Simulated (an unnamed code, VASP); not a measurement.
## One calculation of GaP, two programs

INCAR

```
SYSTEM = GaP
ALGO = Normal ; EDIFF = 1E-6
ENCUT = 500 ; GGA_COMPAT = .FALSE.
ISIF = 2 ; ISMEAR = 0
LASPH = .TRUE. ; LCHARG = .FALSE.
LREAL = .FALSE. ; LWAVE = .FALSE.
NBANDS = 16 ; NELM = 120
PREC = Accurate ; SIGMA = 0.02
```

The input KPOINTS:

```
k-points
0
G
  8 8 8
  0 0 0
```

File POSCAR:

```
GaP
1.0
    0.0000000000      2.7224013681      2.7224013681
    2.7224013681      0.0000000000      2.7224013681
    2.7224013681      2.7224013681      0.0000000000
Ga P
1 1
Direct
    0.0000000000      0.0000000000      0.0000000000
    0.7500000000      0.7500000000      0.7500000000
```

Input for the unnamed code:

```yaml
crystal:
  lattice:
    - [0.0, 2.7224013681, 2.7224013681]
    - [2.7224013681, 0.0, 2.7224013681]
    - [2.7224013681, 2.7224013681, 0.0]
  atoms:
    - { symbol: Ga, position: [0.0, 0.0, 0.0] }
    - { symbol: P, position: [0.75, 0.75, 0.75] }
basis:
  ecutwfc: 420
kpoints:
  mp_grid: { grid: [8, 8, 8] }
hamiltonian:
  xc: lda
  pseudopotentials: { kind: paw, paw: { folder: soft_1 } }
scf:
  occupations: { method: gaussian, width: 0.02 }
output:
  forces: true
  stress: true
  eigenvalues: true
```

Alike in both runs: task single point; functional LDA; k mesh 8 × 8 × 8; occupations gaussian, width 0.02 eV; no spin polarisation.

|  | VASP | unnamed code |
| --- | --- | --- |
| version | VASP 6.6.1 | unnamed code |
| potentials or method | VASP PAW LDA potentials, release 64 (Ga_d, P), cutoff 500 eV | scalar-relativistic, plane waves, PAW |
| valence electrons in the cell | 18 | 18 |

VASP gave:

| Quantity | Value |
| --- | --- |
| gap on the k mesh at the Fermi level (eV) | 1.49 |
| least direct gap on the mesh (eV) | 1.66 |
| pressure (GPa) | -2.4 |

Question: Estimate the unnamed code's values.

Answer: gap on the k mesh at the Fermi level (eV): 1.49; least direct gap on the mesh (eV): 1.63; pressure (GPa): -2.5.

LDA's correlation is that of Perdew and Zunger in VASP and of Perdew and Wang (1992) in the unnamed code.

Time and hardware:

- unnamed code: 0.56 s of wall time on 4 threads of an Intel Xeon Platinum 8488C (Sapphire Rapids), started by `dft run input.yaml --threads 4 --pin off --max-ram 10240MiB --backend cpu --events-out ev --progress --plain --runs-dir out`.

Each time is that of a single run on a shared host, so it is rough. A time includes anything else that the run computed. The unnamed code was a development build.
